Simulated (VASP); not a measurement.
Input of a VASP 6.6.1 run:

File INCAR:

```
ALGO = Normal ; EDIFF = 1E-6
ENCUT = 820 ; GGA = PE
GGA_COMPAT = F ; ISIF = 2
ISMEAR = -1 ; LASPH = T
LCHARG = F ; LREAL = F
LWAVE = F ; NBANDS = 33
NELM = 120 ; PREC = Accurate
SIGMA = 0.1
```

KPOINTS

```
k-points
0
Gamma
  9 9 5
```

POSCAR

```
CuO
1.0
    2.3418500000     -1.7113000000      0.0000000000
    2.3418500000      1.7113000000      0.0000000000
   -0.8500270000      0.0000000000      5.0578690000
Cu O
2 2
Direct
    0.0000000000      0.5000000000      0.0000000000
    0.5000000000      0.0000000000      0.5000000000
    0.5816000000      0.4184000000      0.2500000000
    0.4184000000      0.5816000000      0.7500000000
```

Potentials or basis: VASP PAW PBE potentials, release 64 (Cu_sv_GW, O).

Command:

```sh
$ cat potpaw_PBE.64/Cu_sv_GW/POTCAR potpaw_PBE.64/O/POTCAR > POTCAR
$ mpirun -np 1 vasp_std > vasp.out
```

(1) What does it give for the largest force?

(2) What does it give for the band gap on the k mesh?

Answers

(1) 0.253 eV/Å.

(2) zero (bands 25 and 26 overlap by 0.55 eV).

Caveat: semilocal functionals often make such compounds metallic where correlation or magnetic order opens a gap, which also shifts bond lengths.

Timing: the PBE single point behind this (4 atoms in its input) needed 6 min (wall time) on one MPI rank of AMD EPYC 7R13 (Zen 3). The host was shared with other jobs, which can slow a run.
